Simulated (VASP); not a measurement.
Write the native input for VASP 6.6.1 that does the following.

- Task: single point
- Functional: PBE
- Potentials or basis: VASP PAW PBE potentials, release 64 (Si, O, Cl)
- Cutoff: 520 eV
- k mesh: 1 × 1 × 1
- Occupations: fermi-dirac, width 0.01 eV
- Spin: collinear spin
- Starting moments: [0.0, 0.0, 0.0, 0.0, 0.0, 0.0, 0.0, 0.12, 0.0, 0.0, 0.07, 0.0, 0.0, 0.0, 0.0, 0.04, 0.0, 0.0, 0.0, 0.05, 0.0, 0.0, 0.0, 0.07] μB
- Fixed moment: 1 μB
- Dipole correction: no
- Further INCAR settings: ALGO = Normal; EDIFF = 1e-06; NBANDS = 86

The structure of Si8ClO15 (a cell with a defect) lies in POSCAR:

```
Si8ClO15
1.0
    0.0000000000      5.0813926894      7.0944098913
    5.0813926894      0.0000000000      7.0944098913
    5.0813926894      5.0813926894      0.0000000000
Si O Cl
8 15 1
Direct
    0.2266013374      0.2653339310      0.4666366374
    0.7598945069      0.7405521252      0.9369562168
    0.0649608373      0.6668910212      0.1547295317
    0.5951645794      0.1512455084      0.6149056264
    0.3966139328      0.8930664381      0.3201269892
    0.9265184530      0.3048530870      0.8873751877
    0.0017693032      0.0067449107      0.2961700051
    0.5017629621      0.4473473186      0.8378995261
    0.0986001178      0.2040154963      0.6845090884
    0.5432267284      0.8017295931      0.1094869227
    0.4987111448      0.2765239896      0.7963531381
    0.9791297437      0.8656465399      0.2331256349
    0.4154514220      0.2408445505      0.5013019934
    0.9123841095      0.7366450641      1.0163744870
    0.2056241581      0.8711756335      0.4018748701
    0.7187124613      0.3238284787      0.9185457446
    0.0432850780      0.1502355668      0.0828982407
    0.3102150478      0.1297580403      0.2990035316
    0.8737253200      0.5245507246      0.8741932872
    0.3057225203      0.5577454334      1.0280879767
    0.7849791378      0.1599614204      0.4437605765
    0.0577698383      0.5038512781      0.3676375321
    0.6988103914      0.9081213783      0.7220714412
    0.5894693636      0.7301543876      0.5262343955
```

The input as run:

INCAR

```
SYSTEM = Si8ClO15
PREC     = Accurate       ! precision mode
ENCUT    = 520            ! plane-wave cutoff, eV
EDIFF    = 1E-6           ! SCF threshold, eV
ISMEAR   = -1             ! smearing method
SIGMA    = 0.01           ! smearing width, eV
LREAL    = .False.        ! projectors in reciprocal space
LASPH    = .True.         ! aspherical terms in the spheres
NELM     = 200            ! most SCF steps
ALGO     = Normal         ! electronic algorithm
ISIF     = 2              ! what is computed and relaxed
LWAVE    = .False.        ! write WAVECAR
LCHARG   = .False.        ! write CHGCAR
ISPIN    = 2              ! spin polarisation
MAGMOM   = 0 0 0 0 0 0 0 0.12 0 0 0.07 0 0 0 0 0.04 0 0 0 0.05 0 0 0 0.07 ! initial moments
LORBIT   = 11             ! projections on sites
NUPDOWN  = 1.0            ! fixed moment
GGA      = PE             ! functional
NBANDS   = 86             ! bands
GGA_COMPAT= .False.
```

KPOINTS

```
Automatic mesh
0
Gamma
  1 1 1
  0 0 0
```

Potentials or basis: VASP PAW PBE potentials, release 64 (Si, O, Cl).

Launch:

```console
$ cat potpaw_PBE.64/Si/POTCAR potpaw_PBE.64/O/POTCAR potpaw_PBE.64/Cl/POTCAR > POTCAR
$ mpirun -np 1 vasp_gam > vasp.out
```

It gave:

- Pressure: 1.8 GPa
- Largest force: 0.113 eV/Å
- Net moment: 1.00 μB per cell
- Site moments: Si +0.00, -0.00, +0.28 (each value once); O +0.00, +0.06, +0.04, +0.05 (each value once); Cl +0.07 μB
- Valence electrons inside the program's atomic spheres: Si 1.62, 1.60, 1.57 (each value once); O 5.23, 5.20, 5.25, 5.24, 5.22, 5.26 (each value once); Cl 5.17

Caveat: the k points lie up to 0.98 Å⁻¹ apart, too coarse for converged energies, forces and pressures; the total moment is fixed, so each spin has its own Fermi level and the state may be an excited one.

It took 3.8 min on 1 thread of Intel Xeon 8481C, with other jobs on the host, peak memory 0.75 GiB.
